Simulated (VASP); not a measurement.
# Ga16NiN16 (a cell with a defect) in VASP: single point with PBE

Aim: the single point of Ga16NiN16 (a cell with a defect) with PBE.

Everything below comes from runs of VASP 6.6.1. Logs are shortened: lines on timing, memory, paths and dates and some standing lists are left out, and cuts for length are marked.

### Step 1. The cell of the first run

The cell holds a defect, 33 atoms: a = 6.437 Å, b = 6.437 Å, c = 10.487 Å, α = 90.00°, β = 90.00°, γ = 120.00°.

### Step 2. Single point, PBE

INCAR

```
SYSTEM = Ga16NiN16
  PREC = Accurate
  ENCUT = 520
  EDIFF = 1E-6
  ISMEAR = -1
  SIGMA = 0.01
  LREAL = Auto
  LASPH = .True.
  NELM = 120
  ALGO = Normal
  ISIF = 2
  LWAVE = .False.
  LCHARG = .False.
  GGA = PE
  NBANDS = 171
  GGA_COMPAT = .False.
```

KPOINTS

```
Automatic mesh
0
Gamma
  2 2 2
  0.5 0.5 0.5
```

POSCAR

```
Ga16NiN16
1.0
    6.4372426900      0.0000000000      0.0000000000
   -3.2186213500      5.5748157000      0.0000000000
    0.0000000000      0.0000000000     10.4870679900
Ga N Ni
16 16 1
Direct
    0.3333143600      0.1692188800      0.2516321400
    0.1616484100      0.3352818500      0.5002476000
    0.3352400600      0.1725437400      0.7435030800
    0.1631716700      0.3432270300      1.0046208800
    0.3366863100      0.6628387000      0.2575825300
    0.1631613000      0.8354599400      0.4977629100
    0.3290431400      0.6695550700      0.7479676300
    0.1865163600      0.8174903600      1.0193970200
    0.8320631400      0.1671080600      0.2507129800
    0.6634748800      0.3353225000      0.4967581000
    0.8302343000      0.1681388600      0.7484587200
    0.6609239400      0.3386892900      1.0016216300
    0.8310390500      0.6660372700      0.2513083500
    0.6636918400      0.8374032100      0.4999053800
    0.8246511600      0.6625558500      0.7429133800
    0.6554689700      0.8348882100      1.0047729100
    0.3293459800      0.1695710400      0.4382801800
    0.1653517400      0.3351874900      0.1914006100
    0.3492660100      0.2042961000      0.9327352300
    0.1638304000      0.3381476800      0.6864483600
    0.3312474200      0.6676675700      0.4410704100
    0.1704440700      0.8306190900      0.1997652800
    0.3323905100      0.6663131200      0.9376382100
    0.1639829900      0.8337166700      0.6836760000
    0.8305176000      0.1687050500      0.4373977500
    0.6654086000      0.3337971100      0.1902799400
    0.8227134200      0.1760842200      0.9381633900
    0.6650812400      0.3326923500      0.6826012400
    0.8294288100      0.6695069600      0.4379982200
    0.6647219500      0.8335402100      0.1914424400
    0.7907349400      0.6475266300      0.9311473200
    0.6602807000      0.8353738900      0.6859846400
    0.0283498900     -0.0321168500     -0.0911553200
```

Potentials or basis: VASP PAW PBE potentials, release 64 (Ga_d, N, Ni).

On the command line:

```console
$ cat potpaw_PBE.64/Ga_d/POTCAR potpaw_PBE.64/N/POTCAR potpaw_PBE.64/Ni/POTCAR > POTCAR
$ mpirun -np 1 vasp_std > vasp.out
```

OUTCAR:

```text
SYSTEM = Ga16NiN16
   PREC = Accurate
   ENCUT = 520
   EDIFF = 1E-6
   ISMEAR = -1
   LREAL = Auto
   LASPH = .True.
   NELM = 120
   ISIF = 2
   GGA = PE

 ion  position               nearest neighbor table
   1  0.333  0.169  0.252-  17 1.96  26 1.96  22 1.96  18 1.97
   2  0.162  0.335  0.500-  20 1.95  21 1.95  25 1.96  17 1.97
   3  0.335  0.173  0.744-  28 1.95  20 1.97  24 1.99  19 1.99  33 2.46
   4  0.163  0.343  0.005-  23 1.93  18 1.96  19 1.97  27 2.02  33 2.35
   5  0.337  0.663  0.258-  21 1.93  18 1.95  30 1.96  22 1.96
   6  0.163  0.835  0.498-  24 1.95  29 1.96  17 1.96  21 1.96
   7  0.329  0.670  0.748-  24 1.96  20 1.96  32 1.96  23 1.99
   8  0.187  0.817  0.019-  23 1.86  22 1.90  33 2.07  19 2.35
   9  0.832  0.167  0.251-  25 1.96  18 1.96  30 1.96  26 1.96
  10  0.663  0.335  0.497-  28 1.95  17 1.96  25 1.96  29 1.96
  11  0.830  0.168  0.748-  28 1.96  32 1.97  20 1.97  27 1.99  33 2.79
  12  0.661  0.339  0.002-  31 1.88  19 1.89  27 1.93  26 1.98
  13  0.831  0.666  0.251-  29 1.96  26 1.96  30 1.96  22 1.97
  14  0.664  0.837  0.500-  32 1.95  21 1.95  25 1.96  29 1.97
  15  0.825  0.663  0.743-  28 1.94  32 1.97  31 1.98  24 1.99  33 2.46
  16  0.655  0.835  0.005-  23 1.93  30 1.96  31 1.96  27 2.03  33 2.33
  17  0.329  0.170  0.438-   1 1.96  10 1.96   6 1.96   2 1.97
  18  0.165  0.335  0.191-   5 1.95   9 1.96   4 1.96   1 1.97
  19  0.349  0.204  0.933-  33 1.87  12 1.89   4 1.97   3 1.99   8 2.35
  20  0.164  0.338  0.686-   2 1.95   7 1.96  11 1.97   3 1.97
  21  0.331  0.668  0.441-   5 1.93  14 1.95   2 1.95   6 1.96
  22  0.170  0.831  0.200-   8 1.90   5 1.96   1 1.96  13 1.97
  23  0.332  0.666  0.938-   8 1.86   4 1.93  16 1.93   7 1.99
  24  0.164  0.834  0.684-   6 1.95   7 1.96   3 1.99  15 1.99
  25  0.831  0.169  0.437-   9 1.96  14 1.96   2 1.96  10 1.96
  26  0.665  0.334  0.190-  13 1.96   1 1.96   9 1.96  12 1.98
  27  0.823  0.176  0.938-  12 1.93  11 1.99   4 2.02  16 2.03  33 2.33
  28  0.665  0.333  0.683-  15 1.94   3 1.95  10 1.95  11 1.96
  29  0.829  0.670  0.438-  13 1.96  10 1.96   6 1.96  14 1.97
  30  0.665  0.834  0.191-   5 1.96  16 1.96   9 1.96  13 1.96
  31  0.791  0.648  0.931-  33 1.87  12 1.88  16 1.96  15 1.98
  32  0.660  0.835  0.686-  14 1.95   7 1.96  11 1.97  15 1.97
  33  0.028  0.968  0.909-  31 1.87  19 1.87   8 2.07  27 2.33  16 2.33   4 2.35  15 2.46   3 2.46
                            11 2.79

  LATTYP: Found a hexagonal cell.
 ALAT       =     6.4372426900
 C/A-ratio  =     1.6291242221

  Lattice vectors:

 A1 = (   6.4372426900,   0.0000000000,   0.0000000000)
 A2 = (  -3.2186213500,   5.5748157000,   0.0000000000)
 A3 = (   0.0000000000,   0.0000000000,  10.4870679900)

Analysis of symmetry for initial positions (statically):
=====================================================================
 Subroutine PRICEL returns:
 Original cell was already a primitive cell.
[... 181 lines left out ...]
   PSTRESS=    0.0 pullay stress
   NELECT =     298.0000    total number of electrons
   NUPDOWN=      -1.0000    fix difference up-down
   EMIN   =  10.00;   EMAX   =-10.00  energy-range for DOS
   EFERMI =   0.00;   METHOD = LEGACY
   ISMEAR =    -1;   SIGMA  =   0.01  broadening in eV -4-tet -1-fermi 0-gaus
   EFERMI_NEDOS =   21; number of points for ismear=-14 and -15
   IALGO  =     38    algorithm
   IMIX   =      4    mixing-type and parameters
     AMIX     =   0.40;   BMIX     =  1.00
     AMIX_MAG =   1.60;   BMIX_MAG =  1.00
  volume/ion in A,a.u.               =      11.40        76.96
  Fermi-wavevector in a.u.,A,eV,Ry     =   1.514556  2.862096 31.210143  2.293881
  Thomas-Fermi vector in A             =   2.624198
   LORBIT       =      0    0 simple, 1 ext, 2 COOP (PROOUT), +10 PAW based schemes
   GGA     = PE    functional components
   LHFCALC =     F    Hartree Fock is set to
   AEXX    =    0.0000 exact exchange contribution
   IVDW    =     0    specifies the selected vdW correction
   LEPSILON=     F    determine dielectric tensor
   LRPA    =     F    only Hartree local field effects (RPA)
 non-spin polarized calculation
  energy-cutoff  :      520.00
  volume of cell :      376.34
 maximum number of plane-waves:     10144
   NGX = 23   NGY = 23   NGZ = 39

 number of electron     298.0000005 magnetization

 Free energy of the ion-electron system (eV)
  ---------------------------------------------------
  ext. energy  EPLUGINS =         0.00000000
  ---------------------------------------------------
  free energy    TOTEN  =      -195.62621315 eV

  energy without entropy =     -195.62621315  energy(sigma->0) =     -195.62621315

 E-fermi :   7.2389     XC(G=0): -11.7208

 val. band max:        6.9859707446   @ k =  -0.2500   0.2500   0.2500
 cond. band min:       8.3115656876   @ k =   0.2500  -0.2500   0.2500
 fundamental gap:      1.3255949430
 Fermi energy:         7.2388949144

 k-point     1 :       0.2500    0.2500    0.2500
  band No.  band energies     occupation
      1     -10.2126      2.00000
      2      -9.9777      2.00000
      3      -9.9025      2.00000
      4      -9.8386      2.00000
      5      -9.7710      2.00000
      6      -9.7080      2.00000
[... 1957 lines left out ...]
    160      10.5213      0.00000
    161      10.7700      0.00000
 [bands above 161 left out]

------------------------ aborting loop because EDIFF is reached ----------------------------------------

  FORCE on cell =-STRESS in cart. coord.  units (eV):
  Direction    XX          YY          ZZ          XY          YZ          ZX
  --------------------------------------------------------------------------------------
  -------------------------------------------------------------------------------------
  Total       17.3120122     15.1468113     15.4402224     -1.6134425     -0.5167470      1.1623286
  in kB       73.7010460     64.4833091     65.7324247     -6.8687799     -2.1999055      4.9482887
  external PRESSURE =      67.9722599 kB  Pullay stress =       0.0000000 kB

 VOLUME and BASIS-vectors are now :
 -----------------------------------------------------------------------------
  energy-cutoff  :      520.00
  volume of cell :      376.34
      direct lattice vectors                 reciprocal lattice vectors
     6.437242690  0.000000000  0.000000000     0.155346015  0.089689064  0.000000000
    -3.218621350  5.574815700  0.000000000     0.000000000  0.179378127  0.000000000
     0.000000000  0.000000000 10.487067990     0.000000000  0.000000000  0.095355537

 POSITION                                       TOTAL-FORCE (eV/Angst)
 -----------------------------------------------------------------------------------
      1.60097      0.94336      2.63888        -0.050474      0.020963      0.039735
     -0.03858      1.86913      5.24613         0.060262     -0.008169      0.063728
      1.60267      0.96190      7.79717        -0.041616      0.054253      0.068970
     -0.05434      1.91343      0.04846         0.035763      0.013876      0.061921
      0.03390      3.69520      2.70129        -0.082286      0.052903      0.051745
     -1.63872      4.65754      5.22007         0.061860     -0.021139      0.047602
[... 25 lines left out ...]
      1.56163      4.65706      7.19397         0.008262     -0.000223     -0.078488
     -2.93275      5.39577      9.53112        -0.469348      0.262288     -0.243868
 -----------------------------------------------------------------------------------
    total drift:                               -0.000829     -0.001171     -0.005244

  FREE ENERGIE OF THE ION-ELECTRON SYSTEM (eV)
  ---------------------------------------------------
  free  energy   TOTEN  =      -195.6262131519 eV

  energy  without entropy=     -195.6262131519  energy(sigma->0) =     -195.62621315
```

Wall time 57 min (1 thread of Intel Xeon 8259CL, shared host); peak memory 0.75 GiB.

Results:

| Property | Result |
| --- | --- |
| Free energy | -195.6262 eV |
| Pressure | 6.8 GPa |
| Largest force | 0.590 eV/Å |
| Band gap on the k mesh | 1.33 eV |

Forces on the atoms (eV/Å):
```
Ga  -0.050  0.021  0.040
Ga   0.060 -0.008  0.064
Ga  -0.042  0.054  0.069
Ga   0.036  0.014  0.062
Ga  -0.082  0.053  0.052
Ga   0.062 -0.021  0.048
Ga  -0.029  0.019  0.067
Ga   0.089 -0.043  0.089
Ga  -0.048  0.025  0.056
Ga   0.046 -0.030  0.072
Ga  -0.021  0.032  0.066
Ga   0.115 -0.077  0.116
Ga  -0.031  0.040  0.042
Ga   0.039 -0.043  0.068
Ga  -0.057  0.020  0.069
Ga  -0.017 -0.033  0.052
N   -0.004  0.000 -0.051
N    0.030 -0.012 -0.074
N    0.075 -0.273 -0.025
N   -0.032 -0.016 -0.083
N    0.003 -0.006 -0.033
N    0.033 -0.059  0.019
N    0.052 -0.033  0.004
N    0.019 -0.004 -0.046
N   -0.007  0.001 -0.071
N   -0.041  0.038 -0.084
N    0.016 -0.025 -0.080
N    0.012 -0.014 -0.082
N   -0.004 -0.002 -0.032
N   -0.015 -0.004 -0.068
N    0.254  0.123 -0.002
N    0.008  0.000 -0.078
Ni  -0.469  0.262 -0.244
```

Caveat: the k points lie up to 0.56 Å⁻¹ apart.
